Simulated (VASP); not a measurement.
# Be6S (P-31m) in VASP: further runs

The runs below take Be6S through relaxation of cell and atoms, single point, with PBE.

Everything below comes from runs of VASP 6.6.1. Logs are shortened: lines on timing, memory, paths and dates and some standing lists are left out, and cuts for length are marked.

### 1 The cell of the first run

The structure is trigonal, space group P-31m (No. 162). The conventional cell has a = 3.891 Å, b = 3.891 Å, c = 5.494 Å, α = 90.00°, β = 90.00°, γ = 120.00°. Be (site symmetry m) has 9 Be at 2.21 to 2.25 Å and 1 S at 2.26 Å within 2.9 Å. S (site symmetry -3m) has 6 Be at 2.26 Å within 3.0 Å.

### 2 Relaxation of cell and atoms, PBE

INCAR reads:

```
PREC = Accurate
ENCUT = 600
EDIFF = 1E-6
ISMEAR = 0
SIGMA = 0.1
LREAL = F
LASPH = T
NELM = 100
ALGO = Normal
ISIF = 3
LWAVE = F
LCHARG = F
GGA = PE
IBRION = 2
NSW = 100
EDIFFG = -0.01
```

KPOINTS reads:

```
Automatic mesh
0
Gamma
  12 12 6
```

POSCAR reads:

```
Be6S
1.0
    3.8905204443      0.0000000000      0.0000000000
   -1.9452602221      3.3692895387      0.0000000000
    0.0000000000      0.0000000000      5.4938809733
Be S
6 1
Direct
    0.6654939150      0.6654939150      0.3369354894
    0.3345060850      0.0000000000      0.3369354894
    0.0000000000      0.3345060850      0.3369354894
    0.6654939150      0.0000000000      0.6630645106
    0.0000000000      0.6654939150      0.6630645106
    0.3345060850      0.3345060850      0.6630645106
    0.0000000000      0.0000000000      0.0000000000
```

Potentials or basis: VASP PAW PBE potentials, release 64 (Be, S).

The run is started by

```console
> cat potpaw_PBE.64/Be/POTCAR potpaw_PBE.64/S/POTCAR > POTCAR
> mpirun -np 1 vasp_std > vasp.out
```

OUTCAR:

```text
PREC = Accurate
   ENCUT = 600
   EDIFF = 1E-6
   ISMEAR = 0
   LREAL = F
   LASPH = T
   NELM = 100
   ISIF = 3
   GGA = PE
   IBRION = 2
   NSW = 100
   EDIFFG = -0.01

 ion  position               nearest neighbor table
   1  0.665  0.665  0.337-   6 2.21   4 2.21   5 2.21   2 2.24   3 2.24   2 2.24   3 2.24   3 2.25
                             2 2.25   7 2.26
   2  0.335  0.000  0.337-   4 2.21   6 2.21   5 2.21   1 2.24   1 2.24   3 2.24   3 2.24   3 2.25
                             1 2.25   7 2.26
   3  0.000  0.335  0.337-   5 2.21   6 2.21   4 2.21   1 2.24   2 2.24   1 2.24   2 2.24   2 2.25
                             1 2.25   7 2.26
   4  0.665  0.000  0.663-   2 2.21   1 2.21   3 2.21   6 2.24   6 2.24   5 2.24   5 2.24   5 2.25
                             6 2.25   7 2.26
   5  0.000  0.665  0.663-   3 2.21   1 2.21   2 2.21   6 2.24   4 2.24   6 2.24   4 2.24   4 2.25
                             6 2.25   7 2.26
   6  0.335  0.335  0.663-   1 2.21   2 2.21   3 2.21   4 2.24   5 2.24   4 2.24   5 2.24   5 2.25
                             4 2.25   7 2.26
   7  0.000  0.000  0.000-   3 2.26   5 2.26   4 2.26   2 2.26   1 2.26   6 2.26

  LATTYP: Found a hexagonal cell.
 ALAT       =     3.8905204443
 C/A-ratio  =     1.4121198056

  Lattice vectors:

 A1 = (   3.8905204443,   0.0000000000,   0.0000000000)
 A2 = (  -1.9452602221,   3.3692895387,   0.0000000000)
 A3 = (   0.0000000000,   0.0000000000,   5.4938809733)

Analysis of symmetry for initial positions (statically):
=====================================================================
 Subroutine PRICEL returns:
 Original cell was already a primitive cell.

 Routine SETGRP: Setting up the symmetry group for a
 hexagonal supercell.

 Subroutine GETGRP returns: Found 12 space group operations
 (whereof 12 operations were pure point group operations)
 out of a pool of 24 trial point group operations.

The static configuration has the point symmetry D_3d.

Analysis of symmetry for dynamics (positions and initial velocities):
=====================================================================
 Subroutine PRICEL returns:
 Original cell was already a primitive cell.

 Routine SETGRP: Setting up the symmetry group for a
 hexagonal supercell.

 Subroutine GETGRP returns: Found 12 space group operations
 (whereof 12 operations were pure point group operations)
 out of a pool of 24 trial point group operations.

The dynamic configuration has the point symmetry D_3d.

 Subroutine INISYM returns: Found 12 space group operations
 (whereof 12 operations are pure point group operations),
 and found     1 'primitive' translations

----------------------------------------------------------------------------------------

                                     Primitive cell

  volume of cell :      72.0154

  direct lattice vectors                    reciprocal lattice vectors
     3.890520444  0.000000000  0.000000000     0.257035020  0.148399238  0.000000000
    -1.945260222  3.369289539  0.000000000     0.000000000  0.296798476  0.000000000
     0.000000000  0.000000000  5.493880973     0.000000000  0.000000000  0.182020689

  length of vectors
     3.890520444  3.890520444  5.493880973     0.296798476  0.296798476  0.182020689

  position of ions in fractional coordinates (direct lattice)
     0.665493915  0.665493915  0.336935489
     0.334506085  0.000000000  0.336935489
     0.000000000  0.334506085  0.336935489
     0.665493915  0.000000000  0.663064511
     0.000000000  0.665493915  0.663064511
     0.334506085  0.334506085  0.663064511
     0.000000000  0.000000000  0.000000000

  ion indices of the primitive-cell ions
   primitive index   ion index
                 1           1
                 2           2
                 3           3
                 4           4
                 5           5
                 6           6
                 7           7

----------------------------------------------------------------------------------------

 KPOINTS: Automatic mesh

Automatic generation of k-mesh.
 Grid dimensions read from file:
 generate k-points for:   12   12    6

 Generating k-lattice:

  Cartesian coordinates                     Fractional coordinates (reciprocal lattice)
     0.021419585  0.012366603  0.000000000     0.083333333  0.000000000  0.000000000
     0.000000000  0.024733206  0.000000000     0.000000000  0.083333333  0.000000000
     0.000000000  0.000000000  0.030336781     0.000000000  0.000000000  0.166666667

  Length of vectors
     0.024733206  0.024733206  0.030336781

  Shift w.r.t. Gamma in fractional coordinates (k-lattice)
     0.000000000  0.000000000  0.000000000

 Subroutine IBZKPT returns following result:
 ===========================================

 Found    100 irreducible k-points:

 Following reciprocal coordinates:
            Coordinates               Weight
  0.000000  0.000000  0.000000      1.000000
  0.083333  0.000000  0.000000      6.000000
  0.166667  0.000000  0.000000      6.000000
  0.250000  0.000000  0.000000      6.000000
  0.333333  0.000000  0.000000      6.000000
  0.416667  0.000000  0.000000      6.000000
[... 16 lines left out ...]
  0.250000  0.000000  0.166667     12.000000
  0.333333  0.000000  0.166667     12.000000
 [... further k-points ...]
   k-points           NKPTS =    100   k-points in BZ     NKDIM =    100   number of bands    NBANDS=     13
   number of dos      NEDOS =    301   number of ions     NIONS =      7
   total plane-waves  NPLWV =  49152
   dimension x,y,z NGX =    32 NGY =   32 NGZ =   48
   dimension x,y,z NGXF=    64 NGYF=   64 NGZF=   96
   ions per type =               6   1
   NGX,Y,Z   is equivalent  to a cutoff of  13.67, 13.67, 14.52 a.u.
   NGXF,Y,Z  is equivalent  to a cutoff of  27.35, 27.35, 29.05 a.u.
 SYSTEM =  unknown system
   PREC   = accura    normal or accurate (medium, high low for compatibility)
   ISTART =      0    job   : 0-new  1-cont  2-samecut
   ICHARG =      2    charge: 1-file 2-atom 10-const
   ISPIN  =      1    spin polarized calculation?
   LNONCOLLINEAR =      F non collinear calculations
   LSORBIT =      F    spin-orbit coupling
   LASPH  =      T    aspherical Exc in radial PAW
   ENCUT  =  600.0 eV  44.10 Ry    6.64 a.u.   7.77  7.77 10.97*2*pi/ulx,y,z
   NELM   =    100;   NELMIN=  2; NELMDL= -5     # of ELM steps
   EDIFF  = 0.1E-05   stopping-criterion for ELM
   LREAL  =      F    real-space projection
   EDIFFG = -.1E-01   stopping-criterion for IOM
   NSW    =    100    number of steps for IOM
   IBRION =      2    ionic relax: 0-MD 1-quasi-New 2-CG
   NFREE  =      1    steps in history (QN), initial steepest desc. (CG)
   ISIF   =      3    stress and relaxation
   ISYM   =      2    0-nonsym 1-usesym 2-fastsym
   POTIM  = 0.5000    time-step for ionic-motion
   TEBEG  =    0.0;   TEEND  =   0.0 temperature during run
   PSTRESS=    0.0 pullay stress
   NELECT =      18.0000    total number of electrons
   NUPDOWN=      -1.0000    fix difference up-down
   EMIN   =  10.00;   EMAX   =-10.00  energy-range for DOS
   EFERMI =   0.00;   METHOD = LEGACY
   ISMEAR =     0;   SIGMA  =   0.10  broadening in eV -4-tet -1-fermi 0-gaus
   EFERMI_NEDOS =   21; number of points for ismear=-14 and -15
   IALGO  =     38    algorithm
   IMIX   =      4    mixing-type and parameters
     AMIX     =   0.40;   BMIX     =  1.00
     AMIX_MAG =   1.60;   BMIX_MAG =  1.00
  volume/ion in A,a.u.               =      10.29        69.43
  Fermi-wavevector in a.u.,A,eV,Ry     =   1.031234  1.948750 14.469029  1.063444
  Thomas-Fermi vector in A             =   2.165372
   LORBIT       =      0    0 simple, 1 ext, 2 COOP (PROOUT), +10 PAW based schemes
   GGA     = PE    functional components
   LHFCALC =     F    Hartree Fock is set to
   AEXX    =    0.0000 exact exchange contribution
   IVDW    =     0    specifies the selected vdW correction
   LEPSILON=     F    determine dielectric tensor
   LRPA    =     F    only Hartree local field effects (RPA)
 conjugate gradient relaxation of ions
 non-spin polarized calculation
 Gauss-broadening in eV      SIGMA  =   0.10
  energy-cutoff  :      600.00
  volume of cell :       72.02
 maximum number of plane-waves:      2427
   NGX = 15   NGY = 15   NGZ = 21

--------------------------------------- Ionic step        1  -------------------------------------------

 number of electron      18.0000000 magnetization

 Free energy of the ion-electron system (eV)
  ---------------------------------------------------
  ext. energy  EPLUGINS =         0.00000000
  ---------------------------------------------------
  free energy    TOTEN  =       -25.45886215 eV

  energy without entropy =      -25.44978957  energy(sigma->0) =      -25.45432586

------------------------ aborting loop because EDIFF is reached ----------------------------------------

  FORCE on cell =-STRESS in cart. coord.  units (eV):
  Direction    XX          YY          ZZ          XY          YZ          ZX
  --------------------------------------------------------------------------------------
  -------------------------------------------------------------------------------------
  Total       -0.0691874     -0.0691874      1.1013916     -0.0000000     -0.0000000     -0.0000000
  in kB       -1.5392609     -1.5392609     24.5034396     -0.0000000     -0.0000000     -0.0000000
  external PRESSURE =       7.1416393 kB  Pullay stress =       0.0000000 kB
[... 149 lines left out ...]
  energy  without entropy=      -25.4603764600  energy(sigma->0) =      -25.46486536

--------------------------------------- Ionic step        5  -------------------------------------------

 number of electron      18.0000000 magnetization

 Free energy of the ion-electron system (eV)
  ---------------------------------------------------
  ext. energy  EPLUGINS =         0.00000000
  ---------------------------------------------------
  free energy    TOTEN  =       -25.47030875 eV

  energy without entropy =      -25.46139404  energy(sigma->0) =      -25.46585139

 E-fermi :   5.6046     XC(G=0): -10.0455

 val. band max:        5.6033117828   @ k =   0.3333   0.0833   0.3333
 cond. band min:       5.6064017995   @ k =   0.1667   0.1667   0.3333
 fundamental gap:      0.0030900168
 Fermi energy:         5.6046432220

 k-point     1 :       0.0000    0.0000    0.0000
  band No.  band energies     occupation
      1      -8.7877      2.00000
      2      -3.2861      2.00000
      3      -2.1324      2.00000
      4       2.6214      2.00000
      5       2.6214      2.00000
      6       4.2816      2.00000
      7       5.2068      2.00000
      8       5.7016      0.17020
      9       5.7016      0.17020
     10       5.7500      0.03983
     11       6.5248      0.00000
     12       6.5248      0.00000
     13       7.0793      0.00000
[... 353 lines left out ...]
 k-point    24 :       0.3333    0.0000    0.1667
  band No.  band energies     occupation
      1      -8.3643      2.00000
      2      -2.8132      2.00000
      3      -1.2369      2.00000
      4       0.0920      2.00000
      5       1.3427      2.00000
      6       1.9531      2.00000
      7       2.7465      2.00000
      8       3.9439      2.00000
      9       4.5460      2.00000
     10       6.5682      0.00000
     11       8.6848      0.00000
     12       8.8224      0.00000
     13       9.8042      0.00000

 [... further k-points ...]
[... 5 lines left out ...]
  --------------------------------------------------------------------------------------
  -------------------------------------------------------------------------------------
  Total       -0.0496663     -0.0496663     -0.0085308     -0.0000000     -0.0000000     -0.0000000
  in kB       -1.0956608     -1.0956608     -0.1881924     -0.0000000     -0.0000000     -0.0000000
  external PRESSURE =      -0.7931714 kB  Pullay stress =       0.0000000 kB
[... 22 lines left out ...]
  FREE ENERGIE OF THE ION-ELECTRON SYSTEM (eV)
  ---------------------------------------------------
  free  energy   TOTEN  =       -25.4703087488 eV

  energy  without entropy=      -25.4613940396  energy(sigma->0) =      -25.46585139

 reached required accuracy - stopping structural energy minimisation
```

It took 2.6 min on 1 thread of Intel Xeon 6975P-C (Granite Rapids), shared host; peak memory 0.28 GiB.

What came out:

```
Free energy                           : -25.4703 eV
Relaxed volume                        : 10.38 Å³/atom
Relaxed cell                          : a = 3.877 Å, b = 3.877 Å, c = 5.579 Å, α = 90.00°, β = 90.00°, γ = 120.00°
Space group after relaxing (to 0.1 Å) : P-31m (No. 162)
Energy gained by relaxing             : 1.6 meV/atom
Ionic steps                           : 5
Pressure after relaxing               : -0.1 GPa
Largest force after relaxing          : 0.005 eV/Å
Band gap on the k mesh                : zero (bands 9 and 10 overlap by 0.66 eV)
```

Forces in eV/Å, atoms in the order of the input:
```
Be   0.002  0.004 -0.001
Be  -0.005  0.000 -0.001
Be   0.002 -0.004 -0.001
Be   0.005  0.000  0.001
Be  -0.002  0.004  0.001
Be  -0.002 -0.004  0.001
S    0.000  0.000  0.000
```

The path:
| step | energy change (eV) | largest force (eV/Å) | pressure (GPa) | volume (Å³) |
| --- | --- | --- | --- | --- |
| 1 | 0.0000 | 0.0953 | 0.71 | 72.02 |
| 2 | -0.0081 | 0.0457 | 0.08 | 72.49 |
| 3 | -0.0104 | 0.0173 | -0.56 | 73.01 |
| 4 | -0.0105 | 0.0156 | -0.48 | 72.95 |
| 5 | -0.0114 | 0.0049 | -0.08 | 72.63 |

Final structure:
```xyz
7
Lattice="3.8769 0.0000 0.0000 -1.9385 3.3575 0.0000 0.0000 0.0000 5.5795" Properties=species:S:1:pos:R:3 pbc="T T T"
Be    1.2891    2.2327    1.8702
Be    1.2988    0.0000    1.8702
Be   -0.6494    1.1248    1.8702
Be    0.6396    3.3575    3.7092
Be    2.5879    2.2327    3.7092
Be    0.6494    1.1248    3.7092
S     0.0000    0.0000    0.0000
```

Caveat: semilocal functionals underestimate gaps, and a narrow one can read as zero.

[end of part 1 of 2]

The gap in the log of VASP goes by the Fermi energy; the results here count the filled bands.